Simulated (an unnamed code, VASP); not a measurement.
One calculation of Cd3Cl2, two programs

```
Cd Cl
1.0
     4.08255    2.35706    5.15637
    -4.08255    2.35706    5.15637
     0.00000   -4.71413    5.15637
Cd Cl
6 4
Direct
  0.06405 0.43595 0.75000
  0.75000 0.06405 0.43595
  0.43595 0.75000 0.06405
  0.93595 0.56405 0.25000
  0.25000 0.93595 0.56405
  0.56405 0.25000 0.93595
  0.86820 0.86820 0.86820
  0.63180 0.63180 0.63180
  0.13180 0.13180 0.13180
  0.36820 0.36820 0.36820
```

Alike in both runs: functional PBE; k mesh 3 × 3 × 3; occupations gaussian, width 0.1 eV; no spin polarisation.

The unnamed code relaxed the structure, and its values are those at the end. VASP's run is a single point on that final structure, the one shown.

|  | VASP | unnamed code |
| --- | --- | --- |
| version | VASP 6.6.1 | unnamed code |
| potentials or method | VASP PAW PBE potentials, release 64 (Cd, Cl) | scalar-relativistic, plane waves, PAW |
| plane-wave cutoff (eV) | 520 | 420 |
| valence electrons in the cell | 100 | 148 |

|  | VASP | unnamed code | unnamed code less VASP |
| --- | --- | --- | --- |
| gap on the k mesh at the Fermi level (eV) | none | none | - |
| pressure (GPa) | 0.0 | 0.0 | -0.08 |

A gap of «none» marks a metal or a gap that the smearing closes. The functional is the same, so the differences come from potentials, cutoffs and numerics. VASP's potentials hold 100 valence electrons a cell and the unnamed code's 148, so a difference there can come from the potentials and not from the codes.

Time and hardware:

|  | unnamed code | VASP |
| --- | --- | --- |
| wall time | 129 s | not given |
| run on | 1 thread | 1 core |
| processor | Arm Neoverse V2 | Intel Xeon 6975P-C (Granite Rapids) |
| launch command | `dft run input.yaml --threads 1 --pin off --max-ram 2560MiB --backend cpu --events-out ev --progress --plain --runs-dir out` | `mpirun -np 1 vasp_std > vasp.out` |

Each time is that of a single run on a shared host, so it is rough. The unnamed code's time covers its whole relaxation, of 14 steps. The unnamed code was a development build.
